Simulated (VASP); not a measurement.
A run of VASP 6.6.1 is set up as follows.

File POSCAR:

```
FeO
1.0
    1.5176821100      0.8762341800      2.5157945800
   -1.5176821100      0.8762341800      2.5157945800
    0.0000000000     -1.7524683500      2.5157945800
Fe O
1 1
Direct
    0.0000000000      0.0000000000      0.0000000000
    0.5000000000      0.5000000000      0.5000000000
```

The input INCAR.step1:

```
ALGO = Normal ; EDIFF = 1E-6
ENCUT = 520 ; GGA = CA
GGA_COMPAT = F ; ISIF = 2
ISMEAR = -1 ; ISPIN = 2
LASPH = T ; LCHARG = T
LDAU = T ; LDAUJ = 0 0
LDAUL = 2 -1 ; LDAUPRINT = 1
LDAUTYPE = 2 ; LDAUU = 4 0
LMAXMIX = 4 ; LORBIT = 11
LREAL = F ; LWAVE = F
MAGMOM = 3 0 ; NBANDS = 22
NEDOS = 2001 ; NELM = 200
PREC = Accurate ; SIGMA = 0.05
```

Contents of KPOINTS.step1:

```
k-points
0
Gamma
  11 11 11
```

The input INCAR.step2:

```
ALGO = Normal ; EDIFF = 1E-6
ENCUT = 520 ; GGA = CA
GGA_COMPAT = F ; ICHARG = 11
ISIF = 2 ; ISMEAR = -5
ISPIN = 2 ; LASPH = T
LCHARG = F ; LDAU = T
LDAUJ = 0 0 ; LDAUL = 2 -1
LDAUPRINT = 1 ; LDAUTYPE = 2
LDAUU = 4 0 ; LMAXMIX = 4
LORBIT = 11 ; LREAL = F
LWAVE = F ; MAGMOM = 3 0
NBANDS = 22 ; NEDOS = 2001
NELM = 200 ; PREC = Accurate
SIGMA = 0.05
```

Contents of KPOINTS.step2:

```
k-points
0
Gamma
  17 17 17
```

Potentials or basis: VASP PAW LDA potentials, release 64 (Fe_sv, O).

Launch:

```bash
$ cat potpaw_LDA.64/Fe_sv/POTCAR potpaw_LDA.64/O/POTCAR > POTCAR
$ cp INCAR.step1 INCAR
$ cp KPOINTS.step1 KPOINTS
$ mpirun -np 1 vasp_std > vasp.out
$ cp INCAR.step2 INCAR
$ cp KPOINTS.step2 KPOINTS
$ mpirun -np 1 vasp_std > vasp.out
```

(1) Estimate the site moments.

(2) Predict the net moment.

Answers

(1) Fe +3.61; O +0.23 μB.

(2) 4.00 μB per cell.

Caveat: a cell with one magnetic atom can't hold antiferromagnetic order, which such compounds often take.

The VASP run behind this (2 atoms in its input) needed 3.9 min of wall time on one MPI rank of Intel Xeon Platinum 8259CL (Skylake/Cascade Lake). The host was shared with other jobs.
